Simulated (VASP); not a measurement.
Input of a VASP 6.6.1 run:

The input INCAR:

```
SYSTEM = HfCl2F2
PREC = Accurate
ENCUT = 600
EDIFF = 1E-6
ISMEAR = 0
SIGMA = 0.1
LREAL = .FALSE.
LASPH = .TRUE.
NELM = 120
ALGO = Normal
ISIF = 2
LWAVE = .FALSE.
LCHARG = .TRUE.
GGA = PE
LELF = .TRUE.
LVHAR = .TRUE.
NBANDS = 49
GGA_COMPAT = .FALSE.
```

KPOINTS

```
regular mesh
0
G
  4 4 2
  0 0 0
```

File POSCAR:

```
HfCl2F2
1.0
   -0.0050115307     -0.0265223073      3.7511227788
    3.7754826344     -4.3809198173      0.0250722692
    7.5219273056      8.7359822587     -0.0710851594
Hf Cl F
2 4 4
Direct
    0.0507170105      0.9972382858      0.4999728293
    0.0523886152      0.0025725849      0.0000080970
    0.5141738574      0.2347602148      0.1150129429
    0.5124479710      0.2291595399      0.6151257091
    0.5101090307      0.7654106515      0.3847873257
    0.5118176778      0.7706446646      0.8848775977
   -0.0303175251      0.7874355213      0.1096511604
   -0.0320164142      0.7819167573      0.6095335301
   -0.0455852586      0.2128795994      0.3905702251
   -0.0437349647      0.2179821807      0.8904605826
```

Potentials or basis: VASP PAW PBE potentials, release 64 (Hf_pv, Cl, F).

Launch:

```console
$ cat potpaw_PBE.64/Hf_pv/POTCAR potpaw_PBE.64/Cl/POTCAR potpaw_PBE.64/F/POTCAR > POTCAR
$ mpirun -np 1 vasp_std > vasp.out
```

(1) Predict the largest force.

(2) Predict the pressure.

(3) Estimate the band gap on the k mesh.

## Answers

(1) 0.185 eV/Å.

(2) -0.7 GPa.

(3) 3.60 eV.

Caveat: spin-orbit coupling is left out, which moves the levels of the heavy elements.

Cost: the PBE single point behind this (10 atoms in its input) took 6.8 min of wall time on one MPI rank of virtual AMD Turin. The host was shared, so the time is rough.
